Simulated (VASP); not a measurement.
Here is a VASP 6.6.1 calculation.

The input INCAR:

```
SYSTEM = V2O5
PREC = Accurate
ENCUT = 520
EDIFF = 1E-6
ISMEAR = 0
SIGMA = 0.1
LREAL = .FALSE.
LASPH = .TRUE.
NELM = 150
ALGO = Normal
ISIF = 2
LWAVE = .FALSE.
LCHARG = .FALSE.
ISPIN = 2
MAGMOM = -2 2 0 0 0 0 0
LORBIT = 11
LMAXMIX = 4
GGA = PE
NBANDS = 41
```

File KPOINTS:

```
Automatic mesh
0
G
  3 3 4
  0 0 0
```

Contents of POSCAR:

```
V2O5
1.0
    6.9926752600      0.0000000000      0.0000000000
   -3.4963376300      6.0558344100      0.0000000000
    0.0000000000      0.0000000000      4.2080885900
V O
2 5
Direct
    0.3333333300      0.6666666700      0.5000000000
    0.6666666700      0.3333333300      0.5000000000
    0.3333333300      0.6666666700      0.9168268500
    0.0000000000      0.5000000000      0.5032921900
    0.5000000000      0.5000000000      0.5032921900
    0.5000000000      0.0000000000      0.5032921900
    0.6666666700      0.3333333300      0.9168268500
```

Potentials or basis: VASP PAW PBE potentials, release 64 (V_sv, O).

The run is started by

```bash
$ cat potpaw_PBE.64/V_sv/POTCAR potpaw_PBE.64/O/POTCAR > POTCAR
$ mpirun -np 1 vasp_std > vasp.out
```

Question: What does it give for the band gap on the k mesh?

Answer: 0.54 eV (least direct gap 0.55 eV).

Question: Predict the largest force.

Answer: 5.076 eV/Å.

Stress tensor (GPa, compression positive):
```
-19.12   0.00   0.00
  0.00 -19.12   0.00
  0.00   0.00 -16.77
```

Caveat: the cell stands under tension; an odd mesh through Γ misses points on the zone boundary, where band edges can lie; forces of over 1 eV/Å act on the atoms, so gaps and moduli don't describe the material at rest.

The PBE single point behind this (7 atoms in its input) took 3.3 min of wall time on one MPI rank of Intel Xeon Platinum 8259CL (Skylake/Cascade Lake). The host was shared with other jobs, which can slow a run.
